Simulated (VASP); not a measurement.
**SnGe3: single point with PBEsol**

The system is SnGe3.

```
CELL_PARAMETERS angstrom
2.83780 -2.83780 0.00000
0.00000 0.00000 5.67559
-6.18611 -6.18611 0.00000
ATOMIC_POSITIONS crystal
Ge 0.00000 0.99897 0.99941
Ge 0.00000 0.99897 0.45376
Ge 0.00000 0.25239 0.22659
Ge 0.50000 0.75103 0.45376
Ge 0.50000 0.49761 0.22659
Ge 0.50000 0.75103 0.99941
Sn 0.00000 0.20157 0.72659
Sn 0.50000 0.54843 0.72659
```

| Item | Value |
| --- | --- |
| Program | VASP 6.6.1 |
| Task | single point |
| Functional | PBEsol |
| Potentials or basis | VASP PAW PBE potentials, release 64 (Ge_d, Sn_d) |
| Cutoff | 410 eV |
| k mesh | 6 × 4 × 3 |
| Occupations | fermi-dirac, width 0.05 eV |
| Spin | no spin polarisation |
| Dipole correction | no |
| Further INCAR settings | ALGO = Normal; EDIFF = 1e-06; NBANDS = 66 |

The pressure is 1.0 GPa and the largest force is 0.035 eV/Å. The band gap on the k mesh is zero (bands 56 and 57 overlap by 1.22 eV).

Forces on the atoms (eV/Å):
```
Ge   0.004  0.004 -0.002
Ge  -0.005 -0.005 -0.001
Ge   0.000  0.000  0.004
Ge  -0.005 -0.005  0.001
Ge   0.000  0.000 -0.004
Ge   0.004  0.004  0.002
Sn   0.000  0.000  0.035
Sn   0.000  0.000 -0.035
```

Stress tensor (GPa, compression positive):
```
 0.40 -0.80  0.00
-0.80  0.40  0.00
 0.00  0.00  2.21
```

Levels at points of the mesh, in eV from the Fermi level:
| k point | band 54 | band 55 | band 56 | band 57 | band 58 | band 59 |
| --- | --- | --- | --- | --- | --- | --- |
| (0.00, 0.00, 0.00) | -0.58 | -0.55 | -0.47 | 0.16 | 0.72 | 0.83 |
| (0.50, 0.00, 0.00) | -2.55 | -1.95 | -1.95 | 0.47 | 0.47 | 0.88 |
| (0.00, 0.50, 0.00) | -1.14 | -1.08 | -0.05 | 0.14 | 0.17 | 0.62 |
| (0.50, 0.50, 0.00) | -1.85 | -1.33 | -1.33 | -0.56 | -0.56 | 3.24 |

It took 6.2 min on 1 thread of Oxide Virtual Turin-like Processor, on a shared host, peak memory 0.3 GiB.

Caveat: the PAW data sets were made with another functional, which shifts forces and pressure a little; spin-orbit coupling is left out, which moves the levels of the heavy elements.
